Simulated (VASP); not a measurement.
Set up this calculation in VASP 6.6.1, as the native input.

```
Task                   : dielectric tensor
Functional             : PBE
Potentials or basis    : VASP PAW PBE potentials, release 64 (Li_sv, F)
Cutoff                 : 650 eV
k mesh                 : 8 × 8 × 8
Occupations            : gaussian, width 0.01 eV
Spin                   : no spin polarisation
Dipole correction      : no
Further INCAR settings : ALGO = Normal; EDIFF = 1e-08
```

The structure of LiF lies in POSCAR:

```
LiF
1.0
    2.8482260000      0.0000000000      0.0000000000
    1.4241130000      2.4666360717      0.0000000000
    1.4241130000      0.8222120239      2.3255667907
Li F
1 1
Direct
    0.0000000000      0.0000000000      0.0000000000
    0.5000000000      0.5000000000      0.5000000000
```

The input as run:

INCAR

```
ALGO = Normal ; EDIFF = 1E-8
ENCUT = 650 ; GGA = PE
GGA_COMPAT = F ; ISIF = 2
ISMEAR = 0 ; LASPH = T
LCHARG = F ; LEPSILON = T
LREAL = F ; LWAVE = F
NELM = 120 ; PREC = Accurate
SIGMA = 0.01
```

KPOINTS

```
k-points
0
Gamma
  8 8 8
```

Potentials or basis: VASP PAW PBE potentials, release 64 (Li_sv, F).

Command:

```sh
$ cat potpaw_PBE.64/Li_sv/POTCAR potpaw_PBE.64/F/POTCAR > POTCAR
$ mpirun -np 1 vasp_std > vasp.out
```

Results of the run:

The band gap on the k mesh is 9.09 eV and the electronic dielectric tensor (diagonal) is 2.06. The born charges (mean of the diagonal) is Li +1.05; F -1.05 e.

Wall time 79 s on 1 thread of Intel Xeon 8481C, with other jobs on the host, peak memory 0.19 GiB.
